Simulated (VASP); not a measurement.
# Mg2Ge in VASP: notebook

The runs below take Mg2Ge through single point, with PBE.

All numbers are computed with VASP 6.6.1; they aren't measurements. Logs are shortened: lines on timing, memory, paths and dates and some standing lists are left out, and cuts for length are marked.

**1. The cell of the first run**

The structure is cubic, space group Fm-3m (No. 225). Conventional cell: a = 6.378 Å, b = 6.378 Å, c = 6.378 Å, α = 90.00°, β = 90.00°, γ = 90.00°. Mg (site symmetry -43m) has 4 Ge at 2.76 Å and 6 Mg at 3.19 Å within 3.6 Å. Ge (site symmetry m-3m) has 8 Mg at 2.76 Å within 3.6 Å.

**2. Single point, PBE**

Input file INCAR:

```
PREC     = Accurate       # precision mode
ENCUT    = 600            # plane-wave cutoff, eV
EDIFF    = 1E-6           # SCF threshold, eV
ISMEAR   = 1              # smearing method
SIGMA    = 0.054          # smearing width, eV
LREAL    = F              # projectors in reciprocal space
LASPH    = T              # aspherical terms in the spheres
NELM     = 120            # most SCF steps
ALGO     = Normal         # electronic algorithm
ISIF     = 2              # what is computed and relaxed
LWAVE    = F              # write WAVECAR
LCHARG   = T              # write CHGCAR
GGA      = PE             # functional
LELF     = T              # ELF
LVHAR    = T            
NBANDS   = 16             # bands
GGA_COMPAT= F
```

Input file KPOINTS:

```
regular mesh
0
Gamma
  5 5 5
```

Input file POSCAR:

```
Mg2Ge
1.0
    0.0000000000      3.1890000000      3.1890000000
    3.1890000000      0.0000000000      3.1890000000
    3.1890000000      3.1890000000      0.0000000000
Mg Ge
2 1
Direct
    0.2500000000      0.2500000000      0.2500000000
    0.7500000000      0.7500000000      0.7500000000
    0.0000000000      0.0000000000      0.0000000000
```

Potentials or basis: VASP PAW PBE potentials, release 64 (Mg, Ge_d).

Launch:

```bash
> cat potpaw_PBE.64/Mg/POTCAR potpaw_PBE.64/Ge_d/POTCAR > POTCAR
> mpirun -np 1 vasp_std > vasp.out
```

OUTCAR:

```text
PREC = Accurate
   ENCUT = 600
   EDIFF = 1E-6
   ISMEAR = 1
   LREAL = F
   LASPH = T
   NELM = 120
   ISIF = 2
   GGA = PE

 ion  position               nearest neighbor table
   1  0.250  0.250  0.250-   3 2.76   3 2.76   3 2.76   3 2.76   2 3.19   2 3.19   2 3.19   2 3.19
                             2 3.19   2 3.19
   2  0.750  0.750  0.750-   3 2.76   3 2.76   3 2.76   3 2.76   1 3.19   1 3.19   1 3.19   1 3.19
                             1 3.19   1 3.19
   3  0.000  0.000  0.000-   2 2.76   2 2.76   2 2.76   1 2.76   2 2.76   1 2.76   1 2.76   1 2.76

  LATTYP: Found a face centered cubic cell.
 ALAT       =     6.3780000000

  Lattice vectors:

 A1 = (   0.0000000000,   3.1890000000,   3.1890000000)
 A2 = (   3.1890000000,   0.0000000000,   3.1890000000)
 A3 = (   3.1890000000,   3.1890000000,   0.0000000000)

Analysis of symmetry for initial positions (statically):
=====================================================================
 Subroutine PRICEL returns:
 Original cell was already a primitive cell.

 Routine SETGRP: Setting up the symmetry group for a
 face centered cubic supercell.

 Subroutine GETGRP returns: Found 48 space group operations
 (whereof 48 operations were pure point group operations)
 out of a pool of 48 trial point group operations.

The static configuration has the point symmetry O_h .

Analysis of symmetry for dynamics (positions and initial velocities):
=====================================================================
 Subroutine PRICEL returns:
 Original cell was already a primitive cell.

 Routine SETGRP: Setting up the symmetry group for a
 face centered cubic supercell.

 Subroutine GETGRP returns: Found 48 space group operations
 (whereof 48 operations were pure point group operations)
 out of a pool of 48 trial point group operations.

The dynamic configuration has the point symmetry O_h .

 Subroutine INISYM returns: Found 48 space group operations
 (whereof 48 operations are pure point group operations),
 and found     1 'primitive' translations

----------------------------------------------------------------------------------------

                                     Primitive cell

  volume of cell :      64.8625

  direct lattice vectors                    reciprocal lattice vectors
     0.000000000  3.189000000  3.189000000    -0.156788962  0.156788962  0.156788962
     3.189000000  0.000000000  3.189000000     0.156788962 -0.156788962  0.156788962
     3.189000000  3.189000000  0.000000000     0.156788962  0.156788962 -0.156788962

  length of vectors
     4.509927050  4.509927050  4.509927050     0.271566448  0.271566448  0.271566448

  position of ions in fractional coordinates (direct lattice)
     0.250000000  0.250000000  0.250000000
     0.750000000  0.750000000  0.750000000
     0.000000000  0.000000000  0.000000000

  ion indices of the primitive-cell ions
   primitive index   ion index
                 1           1
                 2           2
                 3           3

----------------------------------------------------------------------------------------

 KPOINTS: regular mesh

Automatic generation of k-mesh.
 Grid dimensions read from file:
 generate k-points for:    5    5    5

 Generating k-lattice:

  Cartesian coordinates                     Fractional coordinates (reciprocal lattice)
    -0.031357792  0.031357792  0.031357792     0.200000000  0.000000000  0.000000000
     0.031357792 -0.031357792  0.031357792     0.000000000  0.200000000  0.000000000
     0.031357792  0.031357792 -0.031357792     0.000000000  0.000000000  0.200000000

  Length of vectors
     0.054313290  0.054313290  0.054313290

  Shift w.r.t. Gamma in fractional coordinates (k-lattice)
     0.000000000  0.000000000  0.000000000

 Subroutine IBZKPT returns following result:
 ===========================================

 Found     10 irreducible k-points:

 Following reciprocal coordinates:
            Coordinates               Weight
  0.000000  0.000000  0.000000      1.000000
  0.200000  0.000000  0.000000      8.000000
  0.400000  0.000000  0.000000      8.000000
  0.200000  0.200000  0.000000      6.000000
  0.400000  0.200000  0.000000     24.000000
 -0.400000  0.200000  0.000000     24.000000
 -0.200000  0.200000  0.000000     12.000000
  0.400000  0.400000  0.000000      6.000000
 -0.400000  0.400000  0.000000     12.000000
 -0.400000  0.400000  0.200000     24.000000
   k-points           NKPTS =     10   k-points in BZ     NKDIM =     10   number of bands    NBANDS=     16
   number of dos      NEDOS =    301   number of ions     NIONS =      3
   total plane-waves  NPLWV =  46656
   dimension x,y,z NGX =    36 NGY =   36 NGZ =   36
   dimension x,y,z NGXF=    72 NGYF=   72 NGZF=   72
   ions per type =               2   1
   NGX,Y,Z   is equivalent  to a cutoff of  13.27, 13.27, 13.27 a.u.
   NGXF,Y,Z  is equivalent  to a cutoff of  26.54, 26.54, 26.54 a.u.
 SYSTEM =  unknown system
   PREC   = accura    normal or accurate (medium, high low for compatibility)
   ISTART =      0    job   : 0-new  1-cont  2-samecut
   ICHARG =      2    charge: 1-file 2-atom 10-const
   ISPIN  =      1    spin polarized calculation?
   LNONCOLLINEAR =      F non collinear calculations
   LSORBIT =      F    spin-orbit coupling
   LASPH  =      T    aspherical Exc in radial PAW
   ENCUT  =  600.0 eV  44.10 Ry    6.64 a.u.   9.01  9.01  9.01*2*pi/ulx,y,z
   NELM   =    120;   NELMIN=  2; NELMDL= -5     # of ELM steps
   EDIFF  = 0.1E-05   stopping-criterion for ELM
   LREAL  =      F    real-space projection
   EDIFFG = 0.1E-04   stopping-criterion for IOM
   NSW    =      0    number of steps for IOM
   IBRION =     -1    ionic relax: 0-MD 1-quasi-New 2-CG
   NFREE  =      0    steps in history (QN), initial steepest desc. (CG)
   ISIF   =      2    stress and relaxation
   ISYM   =      2    0-nonsym 1-usesym 2-fastsym
   POTIM  = 0.5000    time-step for ionic-motion
   TEBEG  =    0.0;   TEEND  =   0.0 temperature during run
   PSTRESS=    0.0 pullay stress
   NELECT =      18.0000    total number of electrons
   NUPDOWN=      -1.0000    fix difference up-down
   EMIN   =  10.00;   EMAX   =-10.00  energy-range for DOS
   EFERMI =   0.00;   METHOD = LEGACY
   ISMEAR =     1;   SIGMA  =   0.05  broadening in eV -4-tet -1-fermi 0-gaus
   EFERMI_NEDOS =   21; number of points for ismear=-14 and -15
   IALGO  =     38    algorithm
   IMIX   =      4    mixing-type and parameters
     AMIX     =   0.40;   BMIX     =  1.00
     AMIX_MAG =   1.60;   BMIX_MAG =  1.00
  volume/ion in A,a.u.               =      21.62       145.90
  Fermi-wavevector in a.u.,A,eV,Ry     =   1.067828  2.017902 15.514122  1.140256
  Thomas-Fermi vector in A             =   2.203456
   LORBIT       =      0    0 simple, 1 ext, 2 COOP (PROOUT), +10 PAW based schemes
   GGA     = PE    functional components
   LHFCALC =     F    Hartree Fock is set to
   AEXX    =    0.0000 exact exchange contribution
   IVDW    =     0    specifies the selected vdW correction
   LEPSILON=     F    determine dielectric tensor
   LRPA    =     F    only Hartree local field effects (RPA)
 non-spin polarized calculation
 Methfessel and Paxton  Order N= 1 SIGMA  =   0.05
  energy-cutoff  :      600.00
  volume of cell :       64.86
 maximum number of plane-waves:      2182
   NGX = 17   NGY = 17   NGZ = 17

 number of electron      18.0000009 magnetization

 Free energy of the ion-electron system (eV)
  ---------------------------------------------------
  ext. energy  EPLUGINS =         0.00000000
  ---------------------------------------------------
  free energy    TOTEN  =        -8.29379636 eV

  energy without entropy =       -8.29387150  energy(sigma->0) =       -8.29382141

 E-fermi :   3.6103     XC(G=0):  -9.0861

 val. band max:        3.5648775778   @ k =   0.0000   0.0000   0.0000
 cond. band min:       3.9583873386   @ k =   0.4000   0.4000   0.0000
 fundamental gap:      0.3935097609
 Fermi energy:         3.6103389660

 k-point     1 :       0.0000    0.0000    0.0000
  band No.  band energies     occupation
      1     -20.0997      2.00000
      2     -20.0997      2.00000
      3     -20.0997      2.00000
      4     -20.0815      2.00000
      5     -20.0815      2.00000
      6      -6.1938      2.00000
[... 8 lines left out ...]
     15       9.6582      0.00000
     16       9.7055      0.00000

 k-point     2 :       0.2000    0.0000    0.0000
  band No.  band energies     occupation
      1     -20.0996      2.00000
      2     -20.0993      2.00000
      3     -20.0993      2.00000
      4     -20.0814      2.00000
      5     -20.0814      2.00000
      6      -5.8688      2.00000
[... 8 lines left out ...]
     15       8.6446      0.00000
     16       9.6559      0.00000

 k-point     3 :       0.4000    0.0000    0.0000
  band No.  band energies     occupation
      1     -20.0995      2.00000
      2     -20.0987      2.00000
      3     -20.0987      2.00000
      4     -20.0813      2.00000
      5     -20.0813      2.00000
      6      -5.1310      2.00000
[... 8 lines left out ...]
     15      10.4256      0.00000
     16      10.9048      0.00000

 k-point     4 :       0.2000    0.2000    0.0000
  band No.  band energies     occupation
      1     -20.1001      2.00000
      2     -20.0989      2.00000
      3     -20.0989      2.00000
      4     -20.0818      2.00000
      5     -20.0811      2.00000
      6      -5.7590      2.00000
[... 8 lines left out ...]
     15      10.2091      0.00000
     16      11.5774      0.00000
[... 58 lines left out ...]
 k-point     8 :       0.4000    0.4000    0.0000
  band No.  band energies     occupation
      1     -20.1007      2.00000
      2     -20.0976      2.00000
      3     -20.0976      2.00000
      4     -20.0822      2.00000
      5     -20.0805      2.00000
      6      -4.7473      2.00000
[... 8 lines left out ...]
     15      11.7664      0.00000
     16      13.9662      0.00000

 k-point     9 :      -0.4000    0.4000    0.0000
  band No.  band energies     occupation
      1     -20.1002      2.00000
      2     -20.0978      2.00000
      3     -20.0976      2.00000
      4     -20.0820      2.00000
      5     -20.0806      2.00000
      6      -4.4879      2.00000
[... 8 lines left out ...]
     15      10.5781      0.00000
     16      14.2644      0.00000

 k-point    10 :      -0.4000    0.4000    0.2000
  band No.  band energies     occupation
      1     -20.0996      2.00000
      2     -20.0986      2.00000
      3     -20.0977      2.00000
      4     -20.0818      2.00000
      5     -20.0809      2.00000
      6      -4.6201      2.00000
[... 8 lines left out ...]
     15      10.9426      0.00000
     16      13.5926      0.00000

------------------------ aborting loop because EDIFF is reached ----------------------------------------

  FORCE on cell =-STRESS in cart. coord.  units (eV):
  Direction    XX          YY          ZZ          XY          YZ          ZX
  --------------------------------------------------------------------------------------
  -------------------------------------------------------------------------------------
  Total        0.3220874      0.3220874      0.3220874      0.0000000      0.0000000      0.0000000
  in kB        7.9559270      7.9559270      7.9559270      0.0000000      0.0000000      0.0000000
  external PRESSURE =       7.9559270 kB  Pullay stress =       0.0000000 kB

 VOLUME and BASIS-vectors are now :
 -----------------------------------------------------------------------------
  energy-cutoff  :      600.00
  volume of cell :       64.86
      direct lattice vectors                 reciprocal lattice vectors
     0.000000000  3.189000000  3.189000000    -0.156788962  0.156788962  0.156788962
     3.189000000  0.000000000  3.189000000     0.156788962 -0.156788962  0.156788962
     3.189000000  3.189000000  0.000000000     0.156788962  0.156788962 -0.156788962

 POSITION                                       TOTAL-FORCE (eV/Angst)
 -----------------------------------------------------------------------------------
      1.59450      1.59450      1.59450        -0.000000     -0.000000     -0.000000
      4.78350      4.78350      4.78350         0.000000      0.000000      0.000000
      0.00000      0.00000      0.00000         0.000000     -0.000000      0.000000
 -----------------------------------------------------------------------------------
    total drift:                               -0.000000      0.000000      0.000000

  FREE ENERGIE OF THE ION-ELECTRON SYSTEM (eV)
  ---------------------------------------------------
  free  energy   TOTEN  =        -8.2937963602 eV

  energy  without entropy=       -8.2938715010  energy(sigma->0) =       -8.29382141
```

Run time: 10 s. Hardware: 1 thread of Intel Xeon Platinum 8559C (Emerald Rapids), shared host; peak memory 0.2 GiB.

What came out:

```yaml
Free_energy: -8.2938 eV
Pressure: 0.8 GPa
Band_gap_on_the_k_mesh: 0.39 eV, indirect (least direct gap 1.05 eV)
```

Levels at points of the mesh, in eV from the valence-band top:
```csv
k point,band 5,band 6,band 7,band 8,band 9,band 10,band 11,band 12,band 13,band 14
"(0.00, 0.00, 0.00)",-23.65,-9.76,0.00,0.00,0.00,1.05,2.81,2.81,2.81,6.09
```

A k mesh can miss the band edges.

**3. Single point, PBE**

Input file INCAR:

```
PREC = Accurate ; ENCUT = 600
EDIFF = 1E-6 ; ISMEAR = 1
SIGMA = 0.0456 ; LREAL = F
LASPH = T ; NELM = 120
ALGO = Normal ; ISIF = 2
LWAVE = F ; LCHARG = F
GGA = PE ; NBANDS = 16
GGA_COMPAT = F
```

Input file KPOINTS:

```
Automatic mesh
0
Gamma
  5 5 5
```

Changes to POSCAR since step 2:

```diff
@@ -9,3 +9,3 @@
     0.2500000000      0.2500000000      0.2500000000
-    0.7500000000      0.7500000000      0.7500000000
+    0.7650000000      0.7500000000      0.7500000000
     0.0000000000      0.0000000000      0.0000000000
```

Potentials or basis: VASP PAW PBE potentials, release 64 (Mg, Ge_d).

Launch:

```bash
> cat potpaw_PBE.64/Mg/POTCAR potpaw_PBE.64/Ge_d/POTCAR > POTCAR
> mpirun -np 1 vasp_std > vasp.out
```

Wall time 22 s (1 thread of Intel Xeon Platinum 8559C (Emerald Rapids), shared host); peak memory 0.22 GiB.

The run converged. Its results:

```
Free energy            : -8.2844 eV
Pressure               : 0.9 GPa
Largest force          : 0.281 eV/Å
Band gap on the k mesh : 0.32 eV, indirect (least direct gap 0.99 eV)
```

Forces in eV/Å, atoms in the order of the input:
```
Mg  -0.001  0.080  0.080
Mg  -0.018 -0.199 -0.199
Ge   0.019  0.118  0.118
```

Stress tensor (GPa, compression positive):
```
0.83 0.18 0.18
0.18 0.86 0.03
0.18 0.03 0.86
```

Levels at points of the mesh, in eV from the valence-band top:
```tsv
k point	band 7	band 8	band 9	band 10	band 11	band 12
(0.00, 0.00, 0.00)	-0.13	-0.06	0.00	0.99	2.74	2.75
```

A k mesh can miss the band edges.
